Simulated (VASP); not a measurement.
## HfRu3: relaxation of cell and atoms with PBEsol+D3(BJ)

HfRu3:

```
Hf Ru
1.0
     3.95577    0.00000    0.00000
     0.00000    3.95577    0.00000
     0.00000    0.00000    3.95577
Hf Ru
1 3
Direct
  0.00000 0.00000 0.00000
  0.00000 0.50000 0.50000
  0.50000 0.00000 0.50000
  0.50000 0.50000 0.00000
```

```json
{
 "Program": "VASP 6.6.1",
 "Task": "relaxation of cell and atoms",
 "Functional": "PBEsol",
 "Dispersion": "D3(BJ)",
 "Potentials or basis": "VASP PAW PBE potentials, release 64 (Hf_pv, Ru_pv)",
 "Cutoff": "600 eV",
 "k mesh": "7 × 7 × 7",
 "Occupations": "fermi-dirac, width 0.05 eV",
 "Spin": "no spin polarisation",
 "Dipole correction": "no",
 "Further INCAR settings": "ALGO = Normal; EDIFF = 1e-07; IBRION = 2; EDIFFG = -0.01; NSW = 60; ISIF = 3"
}
```

```
Relaxed volume                        : 14.44 Å³/atom
Relaxed cell                          : a = 3.865 Å, b = 3.865 Å, c = 3.865 Å, α = 90.00°, β = 90.00°, γ = 90.00°
Space group after relaxing (to 0.1 Å) : Pm-3m (No. 221)
Energy gained by relaxing             : 56.7 meV/atom
Ionic steps                           : 7
Pressure after relaxing               : 0.0 GPa
Band gap on the k mesh                : zero (bands 26 and 27 overlap by 2.95 eV)
Dispersion energy per atom            : -0.615 eV
```

The path:
```
step  energy change (eV)  largest force (eV/Å)  pressure (GPa)  volume (Å³)
   1              0.0000                0.0000          -16.44        61.90
   2              1.4275                0.0000           68.44        48.74
   3             -0.2259                0.0000           -1.23        58.01
   4             -0.2269                0.0000           -0.26        57.81
   5             -0.2269                0.0000            0.12        57.73
   6             -0.2269                0.0000           -0.24        57.80
   7             -0.2269                0.0000            0.00        57.75
```

Final structure:
```
Hf Ru
1.0
     3.86538    0.00000    0.00000
     0.00000    3.86538    0.00000
     0.00000    0.00000    3.86538
Hf Ru
1 3
Direct
  0.00000 0.00000 0.00000
  0.00000 0.50000 0.50000
  0.50000 0.00000 0.50000
  0.50000 0.50000 0.00000
```

Levels at points of the mesh, in eV from the Fermi level:
| k point | band 22 | band 23 | band 24 | band 25 | band 26 | band 27 | band 28 | band 29 | band 30 | band 31 |
| --- | --- | --- | --- | --- | --- | --- | --- | --- | --- | --- |
| (0.00, 0.00, 0.00) | -1.44 | 0.74 | 0.74 | 2.00 | 2.53 | 2.53 | 2.53 | 4.26 | 4.26 | 4.26 |

Run time: 2.8 min on 1 thread of Intel Xeon 8481C, on a shared host, peak memory 0.22 GiB.

Caveat: the PAW data sets were made with another functional, which shifts forces and pressure a little; spin-orbit coupling is left out, which moves the levels of the heavy elements.
